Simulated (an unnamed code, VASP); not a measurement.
One calculation of MnPt, two programs

The input INCAR:

```
PREC = Accurate ; ENCUT = 500
EDIFF = 1E-6 ; ISMEAR = -1
SIGMA = 0.1 ; LREAL = False
LASPH = True ; NELM = 200
ALGO = Normal ; ISIF = 2
LWAVE = False ; LCHARG = False
ISPIN = 2 ; MAGMOM = 4 -4 0 0
LORBIT = 11 ; LMAXMIX = 4
GGA = CA ; NBANDS = 35
GGA_COMPAT = False
```

The input KPOINTS:

```
Automatic mesh
0
Gamma
  11 11 4
```

File POSCAR:

```
MnPt
1.0
    2.8300000000      0.0000000000      0.0000000000
    0.0000000000      2.8300000000      0.0000000000
    0.0000000000      0.0000000000      7.3200000000
Mn Pt
2 2
Direct
    0.0000000000      0.0000000000      0.0000000000
    0.0000000000      0.0000000000      0.5000000000
    0.5000000000      0.5000000000      0.2500000000
    0.5000000000      0.5000000000      0.7500000000
```

Input for the unnamed code:

```yaml
crystal:
  lattice:
    - [2.83, 0.0, 0.0]
    - [0.0, 2.83, 0.0]
    - [0.0, 0.0, 7.32]
  atoms:
    - { symbol: Mn, position: [0.0, 0.0, 0.0], spin: 4.0 }
    - { symbol: Mn, position: [0.0, 0.0, 0.5], spin: -4.0 }
    - { symbol: Pt, position: [0.5, 0.5, 0.25] }
    - { symbol: Pt, position: [0.5, 0.5, 0.75] }
magnetization:
  spin_polarized: true
kpoints:
  mp_grid: { grid: [11, 11, 4] }
scf:
  occupations: { method: fermi_dirac, width: 0.1 }
  lower_state_search: "off"
hamiltonian:
  xc: lda
  pseudopotentials: { kind: paw }
output:
  forces: true
  stress: true
  eigenvalues: true
  write_density: true
  write_potential: true
  elf: true
  volumetric_format: npy
```

Alike in both runs: task single point; functional LDA; k mesh 11 × 11 × 4; occupations fermi-dirac, width 0.1 eV; collinear spin.

```csv
,VASP,unnamed code
version,VASP 6.6.1,unnamed code
potentials or method,"VASP PAW LDA potentials, release 64 (Mn_pv, Pt)","PAW with the unnamed code's default frozen-core files, scalar-relativistic"
plane-wave cutoff (eV),500,420
valence electrons in the cell,46,66
```

|  | VASP | unnamed code | unnamed code less VASP |
| --- | --- | --- | --- |
| pressure (GPa) | -12.8 | -12.0 | +0.82 |
| traceless stress, the component that is largest in VASP (GPa) | 0.89 | 0.17 | -0.724 |
| net moment per atom (μB) | 0.00 | 0.00 | 0.000 |
| size of the moment on the site where the two differ most (μB) | 3.47 | 3.57 | +0.100 |

LDA's correlation is that of Perdew and Zunger in VASP and of Perdew and Wang (1992) in the unnamed code. Site moments also hang on the region over which each program counts them. VASP's potentials hold 46 valence electrons a cell and the unnamed code's 66, so a difference there can come from the potentials and not from the codes.

Neither program's run includes spin-orbit coupling.

Time and hardware:

|  | unnamed code | VASP |
| --- | --- | --- |
| wall time | 10 s | not given |
| run on | 2 threads | 1 core |
| processor | Arm Neoverse V1 | virtual AMD Turin |
| launch command | `dft run input.yaml --threads 2 --pin off --max-ram 6144MiB --backend cpu --events-out ev --progress --plain --runs-dir out` | `mpirun -np 1 vasp_std > vasp.out` |

Each time is that of a single run on a host shared with other jobs, which can slow it. A run may also have computed things that aren't shown. The unnamed code was a development build.
